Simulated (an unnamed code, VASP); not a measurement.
## SiSn7: VASP beside the unnamed code

```xyz
8
Lattice="6.5699 0.0000 0.0000 0.0000 6.5699 0.0000 0.0000 0.0000 6.5699" Properties=species:S:1:pos:R:3 pbc="T T T"
Si    0.0000    0.0000    0.0000
Sn    0.0000    3.2850    3.2850
Sn    1.5668    5.0031    5.0031
Sn    3.2850    0.0000    3.2850
Sn    5.0031    1.5668    5.0031
Sn    5.0031    5.0031    1.5668
Sn    3.2850    3.2850    0.0000
Sn    1.5668    1.5668    1.5668
```

Alike in both runs: functional PBE; k mesh 6 × 6 × 6; occupations gaussian, width 0.1 eV; no spin polarisation.

The unnamed code relaxed the structure, and its values are those at the end. VASP's run is a single point on that final structure, the one shown.

|  | VASP | unnamed code |
| --- | --- | --- |
| version | VASP 6.6.1 | unnamed code |
| potentials or method | VASP PAW PBE potentials, release 64 (Si, Sn_d) | scalar-relativistic, plane waves, PAW |
| plane-wave cutoff (eV) | 500 | 420 |
| valence electrons in the cell | 102 | 102 |

|  | VASP | unnamed code | unnamed code less VASP |
| --- | --- | --- | --- |
| gap on the k mesh at the Fermi level (eV) | none | none | - |
| pressure (GPa) | -1.1 | -1.1 | +0.04 |
| rms of the force components (eV/Å) | 0.006 | 0.007 | +0.0007 |

A gap of «none» marks a metal or a gap that the smearing closes. The functional is the same, so the differences come from potentials, cutoffs and numerics. The unnamed code's warnings: stress scf threshold loose.

Cost of the runs:

|  | VASP | unnamed code |
| --- | --- | --- |
| wall time | not given | 50 s |
| run on | 1 core | 1 thread |
| processor | virtual AMD Turin | Intel Xeon Platinum 8259CL (Skylake/Cascade Lake) |
| launch command | `mpirun -np 1 vasp_std > vasp.out` | `dft run input.yaml --threads 1 --pin off --max-ram 2560MiB --backend cpu --events-out ev --progress --plain --runs-dir out` |

Each time is that of a single run on a shared host, so it is rough. The unnamed code's time covers its whole relaxation, of 2 steps. The unnamed code was a development build. These times show the scale of the cost.
